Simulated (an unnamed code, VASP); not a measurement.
# Al36CN36O in VASP and in the unnamed code

```
Al N C O
1.0
     9.33600    0.00000    0.00000
     0.00000    9.96400    0.00000
     0.00000    0.00000   21.78850
Al N C O
36 36 1 1
Direct
  0.16667 0.00000 0.11474
  0.00000 0.25000 0.15597
  0.00004 0.00514 0.23925
  0.16785 0.25638 0.27881
  0.16391 0.00348 0.36387
  0.00028 0.26822 0.39093
  0.16667 0.50000 0.11474
  0.00000 0.75000 0.15597
  0.00014 0.50454 0.23947
  0.16692 0.75454 0.27821
  0.16915 0.49984 0.36613
  0.00019 0.76651 0.39154
  0.50000 0.00000 0.11474
  0.33333 0.25000 0.15597
  0.33333 0.00527 0.23902
  0.49882 0.25637 0.27881
  0.50276 0.00348 0.36387
  0.33333 0.25884 0.39895
  0.50000 0.50000 0.11474
  0.33333 0.75000 0.15597
  0.33333 0.50462 0.23935
  0.49974 0.75454 0.27821
  0.49751 0.49985 0.36613
  0.33333 0.76931 0.39237
  0.83333 0.00000 0.11474
  0.66667 0.25000 0.15597
  0.66662 0.00515 0.23925
  0.83333 0.25527 0.27802
  0.83333 0.00179 0.36579
  0.66638 0.26823 0.39093
  0.83333 0.50000 0.11474
  0.66667 0.75000 0.15597
  0.66653 0.50454 0.23947
  0.83333 0.75585 0.27813
  0.83334 0.50180 0.36535
  0.66648 0.76649 0.39154
  0.16667 0.18850 0.11474
  0.00000 0.43850 0.15597
  0.00066 0.19499 0.24023
  0.16688 0.44633 0.27899
  0.16610 0.19288 0.36231
  0.00019 0.44466 0.40087
  0.16667 0.68850 0.11474
  0.00000 0.93850 0.15597
  0.99999 0.69472 0.24030
  0.16715 0.94468 0.27876
  0.16842 0.69307 0.36358
  0.00046 0.94304 0.40112
  0.50000 0.18850 0.11474
  0.33333 0.43850 0.15597
  0.33333 0.19474 0.23999
  0.49979 0.44632 0.27899
  0.50057 0.19288 0.36231
  0.33333 0.43913 0.40186
  0.50000 0.68850 0.11474
  0.33333 0.93850 0.15597
  0.33333 0.69458 0.24010
  0.49952 0.94469 0.27876
  0.49825 0.69307 0.36358
  0.33333 0.94875 0.40182
  0.83333 0.18850 0.11474
  0.66667 0.43850 0.15597
  0.66600 0.19499 0.24023
  0.83333 0.44531 0.27880
  0.83333 0.19252 0.36297
  0.66648 0.44468 0.40087
  0.83333 0.68850 0.11474
  0.66667 0.93850 0.15597
  0.66668 0.69472 0.24030
  0.83333 0.94582 0.27897
  0.83334 0.69263 0.36281
  0.66621 0.94303 0.40112
  0.33334 0.11835 0.47351
  0.33334 0.07673 0.52257
```

Alike in both runs: task single point; functional PBE; dispersion D4; k mesh 1 × 1 × 1; occupations gaussian, width 0.03 eV; no spin polarisation.

|  | VASP | unnamed code |
| --- | --- | --- |
| version | VASP 6.6.1 | unnamed code |
| potentials or method | VASP PAW PBE potentials, release 64 (Al, N, C, O) | scalar-relativistic, plane waves, PAW |
| plane-wave cutoff (eV) | 520 | 420 |
| valence electrons in the cell | 298 | 298 |

The unnamed code gave:

```
rms of the force components (eV/Å) : 0.582
```

Which values does VASP return?

rms of the force components (eV/Å): 0.588.

The unnamed code's warnings: near symmetry operation missed by atoms.

Noted on VASP's run: the standard files for N, O and F lose accuracy on very short bonds.

Run times:

|  | VASP | unnamed code |
| --- | --- | --- |
| wall time | not given | 2 s |
| run on | 1 core | 4 threads |
| processor | Intel Xeon 8259CL | AMD EPYC 7R13 (Zen 3) |
| GPUs | none | 1 NVIDIA H100 GPU |
| launch command | `mpirun -np 1 vasp_gam > vasp.out` | not recorded |

Each time is that of a single run on a shared host, so it is rough. A time includes anything else that the run computed. The unnamed code was a development build.
